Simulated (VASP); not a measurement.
# GeCl2 (P6mm) in VASP: relaxation of cell and atoms with PBE

Aim: the relaxation of cell and atoms of GeCl2 with PBE.

Everything below comes from runs of VASP 6.6.1. Logs are shortened: lines on timing, memory, paths and dates and some standing lists are left out, and cuts for length are marked.

**1. The cell of the first run**

The typed cell holds 3 atoms: a = 4.984 Å, b = 4.984 Å, c = 6.556 Å, α = 90.00°, β = 90.00°, γ = 120.00°.

The cell was generated, and may not be a known phase.

**2. Relaxation of cell and atoms, PBE**

Input file INCAR:

```
ALGO     = Normal         # electronic algorithm
EDIFF    = 1E-7           # SCF threshold, eV
EDIFFG   = -0.01          # ionic threshold
ENCUT    = 600            # plane-wave cutoff, eV
GGA      = PE             # functional
IBRION   = 2              # ionic algorithm
ISIF     = 3              # what is computed and relaxed
ISMEAR   = 0              # smearing method
LASPH    = T              # aspherical terms in the spheres
LCHARG   = F              # write CHGCAR
LREAL    = F              # projectors in reciprocal space
LWAVE    = F              # write WAVECAR
NELM     = 100            # most SCF steps
NSW      = 100            # ionic steps
PREC     = Accurate       # precision mode
SIGMA    = 0.02           # smearing width, eV
```

Input file KPOINTS:

```
k-points
0
Gamma
  12 12 6
```

Input file POSCAR:

```
GeCl2
1.0
    4.9839227580      0.0000000000      0.0000000000
   -2.4919613790      4.3162037189      0.0000000000
    0.0000000000      0.0000000000      6.5560948670
Ge Cl
1 2
Direct
    0.0000000000      0.0000000000      0.7626455260
    0.3333333333      0.6666666667      0.7625045170
    0.6666666667      0.3333333333      0.7625045170
```

Potentials or basis: VASP PAW PBE potentials, release 64 (Ge_d, Cl).

Command:

```console
cat potpaw_PBE.64/Ge_d/POTCAR potpaw_PBE.64/Cl/POTCAR > POTCAR
mpirun -np 1 vasp_std > vasp.out
```

OUTCAR:

```text
EDIFF = 1E-7
   EDIFFG = -0.01
   ENCUT = 600
   GGA = PE
   IBRION = 2
   ISIF = 3
   ISMEAR = 0
   LASPH = T
   LREAL = F
   NELM = 100
   NSW = 100
   PREC = Accurate

 ion  position               nearest neighbor table
   1  0.000  0.000  0.763-
   2  0.333  0.667  0.763-
   3  0.667  0.333  0.763-

  LATTYP: Found a hexagonal cell.
 ALAT       =     4.9839227580
 C/A-ratio  =     1.3154487309

  Lattice vectors:

 A1 = (   4.9839227580,   0.0000000000,   0.0000000000)
 A2 = (  -2.4919613790,   4.3162037189,   0.0000000000)
 A3 = (   0.0000000000,   0.0000000000,   6.5560948670)

Analysis of symmetry for initial positions (statically):
=====================================================================
 Subroutine PRICEL returns:
 Original cell was already a primitive cell.

 Routine SETGRP: Setting up the symmetry group for a
 hexagonal supercell.

 Subroutine GETGRP returns: Found 12 space group operations
 (whereof 12 operations were pure point group operations)
 out of a pool of 24 trial point group operations.

The static configuration has the point symmetry C_6v.

Analysis of symmetry for dynamics (positions and initial velocities):
=====================================================================
 Subroutine PRICEL returns:
 Original cell was already a primitive cell.

 Routine SETGRP: Setting up the symmetry group for a
 hexagonal supercell.

 Subroutine GETGRP returns: Found 12 space group operations
 (whereof 12 operations were pure point group operations)
 out of a pool of 24 trial point group operations.

The dynamic configuration has the point symmetry C_6v.

 Subroutine INISYM returns: Found 12 space group operations
 (whereof 12 operations are pure point group operations),
 and found     1 'primitive' translations

----------------------------------------------------------------------------------------

                                     Primitive cell

  volume of cell :     141.0323

  direct lattice vectors                    reciprocal lattice vectors
     4.983922758  0.000000000  0.000000000     0.200645164  0.115842540  0.000000000
    -2.491961379  4.316203719  0.000000000     0.000000000  0.231685079  0.000000000
     0.000000000  0.000000000  6.556094867     0.000000000  0.000000000  0.152529825

  length of vectors
     4.983922758  4.983922758  6.556094867     0.231685079  0.231685079  0.152529825

  position of ions in fractional coordinates (direct lattice)
     0.000000000  0.000000000  0.762645526
     0.333333333  0.666666667  0.762504517
     0.666666667  0.333333333  0.762504517

  ion indices of the primitive-cell ions
   primitive index   ion index
                 1           1
                 2           2
                 3           3

----------------------------------------------------------------------------------------

 KPOINTS: k-points

Automatic generation of k-mesh.
 Grid dimensions read from file:
 generate k-points for:   12   12    6

 Generating k-lattice:

  Cartesian coordinates                     Fractional coordinates (reciprocal lattice)
     0.016720430  0.009653545  0.000000000     0.083333333  0.000000000  0.000000000
     0.000000000  0.019307090  0.000000000     0.000000000  0.083333333  0.000000000
     0.000000000  0.000000000  0.025421637     0.000000000  0.000000000  0.166666667

  Length of vectors
     0.019307090  0.019307090  0.025421637

  Shift w.r.t. Gamma in fractional coordinates (k-lattice)
     0.000000000  0.000000000  0.000000000

 Subroutine IBZKPT returns following result:
 ===========================================

 Found     76 irreducible k-points:

 Following reciprocal coordinates:
            Coordinates               Weight
  0.000000  0.000000  0.000000      1.000000
  0.083333 -0.000000  0.000000      6.000000
  0.166667 -0.000000  0.000000      6.000000
  0.250000 -0.000000  0.000000      6.000000
  0.333333  0.000000  0.000000      6.000000
  0.416667 -0.000000  0.000000      6.000000
[... 16 lines left out ...]
  0.250000 -0.000000  0.166667     12.000000
  0.333333  0.000000  0.166667     12.000000
 [... further k-points ...]
   k-points           NKPTS =     76   k-points in BZ     NKDIM =     76   number of bands    NBANDS=     18
   number of dos      NEDOS =    301   number of ions     NIONS =      3
   total plane-waves  NPLWV =  86400
   dimension x,y,z NGX =    40 NGY =   40 NGZ =   54
   dimension x,y,z NGXF=    80 NGYF=   80 NGZF=  108
   ions per type =               1   2
   NGX,Y,Z   is equivalent  to a cutoff of  13.34, 13.34, 13.69 a.u.
   NGXF,Y,Z  is equivalent  to a cutoff of  26.69, 26.69, 27.39 a.u.
 SYSTEM =  unknown system
   PREC   = accura    normal or accurate (medium, high low for compatibility)
   ISTART =      0    job   : 0-new  1-cont  2-samecut
   ICHARG =      2    charge: 1-file 2-atom 10-const
   ISPIN  =      1    spin polarized calculation?
   LNONCOLLINEAR =      F non collinear calculations
   LSORBIT =      F    spin-orbit coupling
   LASPH  =      T    aspherical Exc in radial PAW
   ENCUT  =  600.0 eV  44.10 Ry    6.64 a.u.   9.95  9.95 13.09*2*pi/ulx,y,z
   NELM   =    100;   NELMIN=  2; NELMDL= -5     # of ELM steps
   EDIFF  = 0.1E-06   stopping-criterion for ELM
   LREAL  =      F    real-space projection
   EDIFFG = -.1E-01   stopping-criterion for IOM
   NSW    =    100    number of steps for IOM
   IBRION =      2    ionic relax: 0-MD 1-quasi-New 2-CG
   NFREE  =      1    steps in history (QN), initial steepest desc. (CG)
   ISIF   =      3    stress and relaxation
   ISYM   =      2    0-nonsym 1-usesym 2-fastsym
   POTIM  = 0.5000    time-step for ionic-motion
   TEBEG  =    0.0;   TEEND  =   0.0 temperature during run
   PSTRESS=    0.0 pullay stress
   NELECT =      28.0000    total number of electrons
   NUPDOWN=      -1.0000    fix difference up-down
   EMIN   =  10.00;   EMAX   =-10.00  energy-range for DOS
   EFERMI =   0.00;   METHOD = LEGACY
   ISMEAR =     0;   SIGMA  =   0.02  broadening in eV -4-tet -1-fermi 0-gaus
   EFERMI_NEDOS =   21; number of points for ismear=-14 and -15
   IALGO  =     38    algorithm
   IMIX   =      4    mixing-type and parameters
     AMIX     =   0.40;   BMIX     =  1.00
     AMIX_MAG =   1.60;   BMIX_MAG =  1.00
  volume/ion in A,a.u.               =      47.01       317.24
  Fermi-wavevector in a.u.,A,eV,Ry     =   0.955040  1.804763 12.409881  0.912101
  Thomas-Fermi vector in A             =   2.083841
   LORBIT       =      0    0 simple, 1 ext, 2 COOP (PROOUT), +10 PAW based schemes
   GGA     = PE    functional components
   LHFCALC =     F    Hartree Fock is set to
   AEXX    =    0.0000 exact exchange contribution
   IVDW    =     0    specifies the selected vdW correction
   LEPSILON=     F    determine dielectric tensor
   LRPA    =     F    only Hartree local field effects (RPA)
 conjugate gradient relaxation of ions
 non-spin polarized calculation
 Gauss-broadening in eV      SIGMA  =   0.02
  energy-cutoff  :      600.00
  volume of cell :      141.03
 maximum number of plane-waves:      4736
 NGX is ok and might be reduce to    40

 number of electron      28.0000005 magnetization

 Free energy of the ion-electron system (eV)
  ---------------------------------------------------
  ext. energy  EPLUGINS =         0.00000000
  ---------------------------------------------------
  free energy    TOTEN  =        -8.50000710 eV

  energy without entropy =       -8.50000710  energy(sigma->0) =       -8.50000710

 E-fermi :  -0.9923     XC(G=0):  -5.6915

 val. band max:       -1.1368512396   @ k =   0.3333   0.3333   0.5000
 cond. band min:      -0.7110406306   @ k =   0.3333   0.3333   0.5000
 fundamental gap:      0.4258106090
 Fermi energy:        -0.9923468956

 k-point     1 :       0.0000    0.0000    0.0000
  band No.  band energies     occupation
      1     -26.8595      2.00000
      2     -26.8186      2.00000
      3     -26.8186      2.00000
      4     -26.6980      2.00000
      5     -26.6980      2.00000
      6     -16.1366      2.00000
[... 10 lines left out ...]
     17       2.9424      0.00000
     18       2.9424      0.00000

 k-point     2 :       0.0833   -0.0000    0.0000
  band No.  band energies     occupation
      1     -26.8595      2.00000
      2     -26.8186      2.00000
      3     -26.8186      2.00000
      4     -26.6980      2.00000
      5     -26.6980      2.00000
      6     -16.1097      2.00000
[... 10 lines left out ...]
     17       2.8447      0.00000
     18       2.9077      0.00000

 k-point     3 :       0.1667   -0.0000    0.0000
  band No.  band energies     occupation
      1     -26.8594      2.00000
      2     -26.8186      2.00000
      3     -26.8186      2.00000
      4     -26.6981      2.00000
      5     -26.6979      2.00000
      6     -16.0309      2.00000
[... 10 lines left out ...]
     17       2.8031      0.00000
     18       2.9900      0.00000

 k-point     4 :       0.2500   -0.0000    0.0000
  band No.  band energies     occupation
      1     -26.8592      2.00000
      2     -26.8186      2.00000
      3     -26.8186      2.00000
      4     -26.6982      2.00000
      5     -26.6977      2.00000
      6     -15.9067      2.00000
[... 10 lines left out ...]
     17       2.6337      0.00000
     18       3.2702      0.00000

 k-point     5 :       0.3333    0.0000    0.0000
  band No.  band energies     occupation
      1     -26.8591      2.00000
      2     -26.8186      2.00000
      3     -26.8186      2.00000
      4     -26.6983      2.00000
      5     -26.6976      2.00000
      6     -15.7505      2.00000
[... 10 lines left out ...]
     17       2.4240      0.00000
     18       3.6631      0.00000

 k-point     6 :       0.4167   -0.0000    0.0000
  band No.  band energies     occupation
      1     -26.8589      2.00000
      2     -26.8187      2.00000
      3     -26.8186      2.00000
      4     -26.6984      2.00000
      5     -26.6975      2.00000
      6     -15.5922      2.00000
[... 10 lines left out ...]
     17       2.2350      0.00000
     18       4.1574      0.00000

 k-point     7 :       0.5000   -0.0000    0.0000
  band No.  band energies     occupation
      1     -26.8589      2.00000
      2     -26.8187      2.00000
      3     -26.8186      2.00000
      4     -26.6985      2.00000
      5     -26.6975      2.00000
      6     -15.5115      2.00000
[... 10 lines left out ...]
     17       2.1557      0.00000
     18       4.6409      0.00000

 k-point     8 :       0.0833    0.0833    0.0000
  band No.  band energies     occupation
      1     -26.8594      2.00000
      2     -26.8186      2.00000
      3     -26.8186      2.00000
      4     -26.6981      2.00000
      5     -26.6979      2.00000
      6     -16.0568      2.00000
[... 10 lines left out ...]
     17       2.8496      0.00000
     18       2.9347      0.00000
[... 229 lines left out ...]
     17       2.4810      0.00000
     18       5.2617      0.00000

 k-point    20 :       0.0000    0.0000    0.1667
  band No.  band energies     occupation
      1     -26.8595      2.00000
      2     -26.8186      2.00000
      3     -26.8186      2.00000
      4     -26.6980      2.00000
      5     -26.6980      2.00000
      6     -16.1365      2.00000
[... 10 lines left out ...]
     17       2.9440      0.00000
     18       2.9829      0.00000

 k-point    21 :       0.0833   -0.0000    0.1667
  band No.  band energies     occupation
      1     -26.8595      2.00000
      2     -26.8186      2.00000
      3     -26.8186      2.00000
      4     -26.6980      2.00000
      5     -26.6980      2.00000
      6     -16.1096      2.00000
[... 10 lines left out ...]
     17       2.9092      0.00000
     18       3.0538      0.00000

 k-point    22 :       0.1667   -0.0000    0.1667
  band No.  band energies     occupation
      1     -26.8594      2.00000
      2     -26.8186      2.00000
      3     -26.8186      2.00000
      4     -26.6981      2.00000
      5     -26.6979      2.00000
      6     -16.0308      2.00000
[... 10 lines left out ...]
     17       2.8047      0.00000
     18       3.2182      0.00000

 k-point    23 :       0.2500   -0.0000    0.1667
  band No.  band energies     occupation
      1     -26.8592      2.00000
      2     -26.8186      2.00000
      3     -26.8186      2.00000
      4     -26.6982      2.00000
      5     -26.6977      2.00000
      6     -15.9066      2.00000
[... 10 lines left out ...]
     17       2.6353      0.00000
     18       3.4905      0.00000

 k-point    24 :       0.3333    0.0000    0.1667
  band No.  band energies     occupation
      1     -26.8591      2.00000
      2     -26.8186      2.00000
      3     -26.8186      2.00000
      4     -26.6983      2.00000
      5     -26.6976      2.00000
      6     -15.7504      2.00000
[... 10 lines left out ...]
     17       2.4256      0.00000
     18       3.8716      0.00000

 [... further k-points ...]

------------------------ aborting loop because EDIFF is reached ----------------------------------------

  FORCE on cell =-STRESS in cart. coord.  units (eV):
  Direction    XX          YY          ZZ          XY          YZ          ZX
  --------------------------------------------------------------------------------------
  -------------------------------------------------------------------------------------
  Total       -0.0135640     -0.0135640      0.0135179      0.0000000      0.0000000      0.0000000
  in kB       -0.1540924     -0.1540924      0.1535678      0.0000000      0.0000000      0.0000000
  external PRESSURE =      -0.0515390 kB  Pullay stress =       0.0000000 kB

 VOLUME and BASIS-vectors are now :
 -----------------------------------------------------------------------------
  energy-cutoff  :      600.00
  volume of cell :      141.03
      direct lattice vectors                 reciprocal lattice vectors
     4.983922758  0.000000000  0.000000000     0.200645164  0.115842540  0.000000000
    -2.491961379  4.316203719  0.000000000     0.000000000  0.231685079  0.000000000
     0.000000000  0.000000000  6.556094867     0.000000000  0.000000000  0.152529825

 POSITION                                       TOTAL-FORCE (eV/Angst)
 -----------------------------------------------------------------------------------
      0.00000      0.00000      4.99998        -0.000000     -0.000000     -0.001260
     -0.00000      2.87747      4.99905        -0.000000      0.000000      0.000630
      2.49196      1.43873      4.99905         0.000000     -0.000000      0.000630
 -----------------------------------------------------------------------------------
    total drift:                                0.000000      0.000000     -0.001610

  FREE ENERGIE OF THE ION-ELECTRON SYSTEM (eV)
  ---------------------------------------------------
  free  energy   TOTEN  =        -8.5000070982 eV

  energy  without entropy=       -8.5000070982  energy(sigma->0) =       -8.50000710

 reached required accuracy - stopping structural energy minimisation
```

It took 5 min on 1 thread of AMD EPYC 7R43 (Zen 3), shared host; peak memory 0.37 GiB.

What came out:

* Free energy: -8.5000 eV
* Pressure after relaxing: 0.0 GPa
* Band gap on the k mesh: 0.43 eV

Final structure:
```
Ge Cl
1.0
     4.98392    0.00000    0.00000
    -2.49196    4.31620    0.00000
     0.00000    0.00000    6.55609
Ge Cl
1 2
Direct
  0.00000 0.00000 0.76265
  0.33333 0.66667 0.76250
  0.66667 0.33333 0.76250
```

Caveat: the relaxation moved the vacuum too, so the length across it says nothing of the material.
